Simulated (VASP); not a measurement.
# Te5Mo: single point with PBE

Crystal: Te5Mo.

```
Te Mo
1.0
     6.51448    0.00000    0.00000
    -3.25724    5.64171    0.00000
     0.00000    0.00000    5.33788
Te Mo
5 1
Direct
  0.33333 0.66667 0.00000
  0.66667 0.33333 0.00000
  0.50000 0.00000 0.50000
  0.50000 0.50000 0.50000
  0.00000 0.50000 0.50000
  0.00000 0.00000 0.00000
```

The cell was generated, and may not be a known phase.

```yaml
Program: VASP 6.6.1
Task: single point
Functional: PBE
Potentials_or_basis: VASP PAW PBE potentials, release 64 (Te, Mo_sv)
Cutoff: 500 eV
k_mesh: 3 × 3 × 4
Occupations: gaussian, width 0.1 eV
Spin: no spin polarisation
```

* Pressure: -3.1 GPa
* Band gap on the k mesh: zero (bands 22 and 23 overlap by 0.55 eV)

Stress tensor (GPa, compression positive):
```
-3.96  0.00  0.00
 0.00 -3.96  0.00
 0.00  0.00 -1.41
```

Levels at points of the mesh, in eV from the Fermi level:
```tsv
k point	band 18	band 19	band 20	band 21	band 22	band 23	band 24	band 25	band 26	band 27
(0.00, 0.00, 0.00)	-1.81	-0.62	-0.44	-0.44	-0.26	-0.26	-0.07	0.37	0.37	1.32
(0.00, 0.00, 0.50)	-1.17	-0.03	0.04	0.04	0.07	0.07	0.78	0.94	1.39	1.78
```

It took 77 s on 1 thread of Intel(R) Xeon(R) Processor (Emerald Rapids), on a shared host, peak memory 0.3 GiB.

Caveat: the k points lie up to 0.37 Å⁻¹ apart, too coarse for converged energies and pressures of a metal; spin-orbit coupling is left out, which moves the levels of the heavy elements.
